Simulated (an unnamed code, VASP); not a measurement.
## Two plane-wave programs on Pd

```
Pd
1.0
     0.00000    1.92028    1.92028
     1.92028    0.00000    1.92028
     1.92028    1.92028    0.00000
Pd
1
Direct
  0.00000 0.00000 0.00000
```

Alike in both runs: task single point; functional LDA; k mesh 14 × 14 × 14; collinear spin.

|  | VASP | unnamed code |
| --- | --- | --- |
| version | VASP 6.6.1 | unnamed code |
| potentials or method | VASP PAW LDA potentials, release 64 (Pd), cutoff 520 eV | plane waves (420 eV) with PAW, scalar-relativistic |
| occupations | methfessel-paxton of order 1, width 0.03 eV | cold, width 0.03 eV |
| valence electrons in the cell | 10 | 18 |

```csv
,VASP,unnamed code,unnamed code less VASP
pressure (GPa),0.4,0.1,-0.30
net moment per atom (μB),0.32,0.33,+0.008
size of the moment on the site where the two differ most (μB),0.32,0.32,+0.008
```

LDA's correlation is that of Perdew and Zunger in VASP and of Perdew and Wang (1992) in the unnamed code. Site moments also hang on the region over which each program counts them. VASP's potentials hold 10 valence electrons a cell and the unnamed code's 18, so a difference there can come from the potentials and not from the codes. The unnamed code's warnings: stability check not made.

How long it took:

- unnamed code: 2 s of wall time on 2 threads of an Arm Neoverse V1, started by `dft run input.yaml --threads 2 --pin off --max-ram 5120MiB --backend cpu --events-out ev --progress --plain --runs-dir out`.

Each time is that of a single run on a shared host, so it is rough. A time includes anything else that the run computed. The unnamed code was a development build.
